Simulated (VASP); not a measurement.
Y, 2 atoms in the cell. Symmetry: Fd-3m, No. 227, cubic system. The conventional cell has a = 5.984 Å, b = 5.984 Å, c = 5.984 Å, α = 90.00°, β = 90.00°, γ = 90.00°. Within 3.4 Å of Y (site symmetry -43m) lie 4 Y at 2.59 Å. This isn't the form of Y at room conditions, which is hcp.

```yaml
Program: VASP 6.6.1
Task: single point
Functional: PBE
Potentials_or_basis: VASP PAW PBE potentials, release 64 (Y_sv)
Cutoff: 520 eV
k_mesh: 11 × 11 × 11
Occupations: fermi-dirac, width 0.1 eV
Spin: no spin polarisation
Dipole_correction: no
Further_INCAR_settings: ALGO = Normal; EDIFF = 1e-07; NBANDS = 18
```

Potentials or basis: VASP PAW PBE potentials, release 64 (Y_sv).

Launch:

```console
$ cat potpaw_PBE.64/Y_sv/POTCAR > POTCAR
$ mpirun -np 1 vasp_std > vasp.out
```

Hardware: 1 thread of Oxide Virtual Turin-like Processor, on a shared host.

Problem. How long does it take, and how much memory?

Solution. Run time: 92 s on 1 thread of Oxide Virtual Turin-like Processor, with other jobs on the host, peak memory 0.17 GiB. Counts: scf iterations 13, k points 56.
